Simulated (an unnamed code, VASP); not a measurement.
**Two plane-wave programs on MgO**

The input POSCAR:

```
MgO
1.0
    0.0000000000      2.1351500000      2.1351500000
    2.0710955000      0.0000000000      2.1351500000
    2.0710955000      2.1351500000      0.0000000000
Mg O
1 1
Direct
    0.0000000000      0.0000000000      0.0000000000
    0.5000000000      0.5000000000      0.5000000000
```

Contents of INCAR.step1:

```
SYSTEM = MgO
PREC = Accurate ; ENCUT = 920
ISMEAR = 0 ; SIGMA = 0.05
LREAL = .FALSE. ; LASPH = .TRUE.
NELM = 120 ; NBANDS = 15
GGA = PE ; ALGO = Normal
EDIFF = 1E-5 ; LWAVE = .TRUE.
LCHARG = .FALSE. ; GGA_COMPAT = .FALSE.
```

The input INCAR.step2:

```
SYSTEM = MgO
PREC = Accurate ; ENCUT = 920
EDIFF = 1E-6 ; ISMEAR = 0
SIGMA = 0.05 ; LREAL = .FALSE.
LASPH = .TRUE. ; NELM = 120
ALGO = Normal ; ISIF = 2
LWAVE = .FALSE. ; LCHARG = .FALSE.
METAGGA = R2SCAN ; LMIXTAU = .TRUE.
NBANDS = 15 ; ISTART = 1
GGA_COMPAT = .FALSE.
```

Contents of KPOINTS:

```
Automatic mesh
0
G
  10 10 10
  0 0 0
```

Input for the unnamed code:

```yaml
crystal:
  lattice:
    - [0.0, 2.13515, 2.13515]
    - [2.0710955, 0.0, 2.13515]
    - [2.0710955, 2.13515, 0.0]
  atoms:
    - { symbol: Mg, position: [0.0, 0.0, 0.0] }
    - { symbol: O, position: [0.5, 0.5, 0.5] }
basis:
  ecutwfc: 500
kpoints:
  mp_grid: { grid: [10, 10, 10] }
hamiltonian:
  xc: r2scan
scf:
  occupations: { method: gaussian, width: 0.05 }
output:
  forces: true
  stress: true
  eigenvalues: true
```

Change from the starting cell: strain -0.0300 x Voigt [1, 0, 0, 0, 0, 0], atoms carried along.

Alike in both runs: task single point; functional r2SCAN; k mesh 10 × 10 × 10; occupations gaussian, width 0.05 eV; no spin polarisation.

```csv
,VASP,unnamed code
version,VASP 6.6.1,unnamed code
potentials or method,"VASP PAW PBE potentials, release 64 (Mg_sv, O)","scalar-relativistic, plane waves, PAW"
plane-wave cutoff (eV),920,500
valence electrons in the cell,16,16
```

The unnamed code gave:

```
gap on the k mesh at the Fermi level (eV)                     : 5.49
least direct gap on the mesh (eV)                             : 5.49
pressure (GPa)                                                : -2.3
traceless stress, the component that is largest in VASP (GPa) : 4.24
```

Problem. What did VASP give for the same quantities?

Solution. gap on the k mesh at the Fermi level (eV): 5.51; least direct gap on the mesh (eV): 5.51; pressure (GPa): -1.7; traceless stress, the component that is largest in VASP (GPa): 4.39.

VASP's potentials were made for PBE, not for r2SCAN.

Cost of the runs:

- unnamed code: 1.6 s of wall time on 1 thread (processor not recorded), started by `dft run input.yaml --threads 1 --pin off --max-ram 1228MiB --backend cpu --events-out ev --progress --plain --runs-dir out`.

Each time is that of a single run on a host shared with other jobs, which can slow it. A run may also have computed things that aren't shown. The unnamed code was a development build.
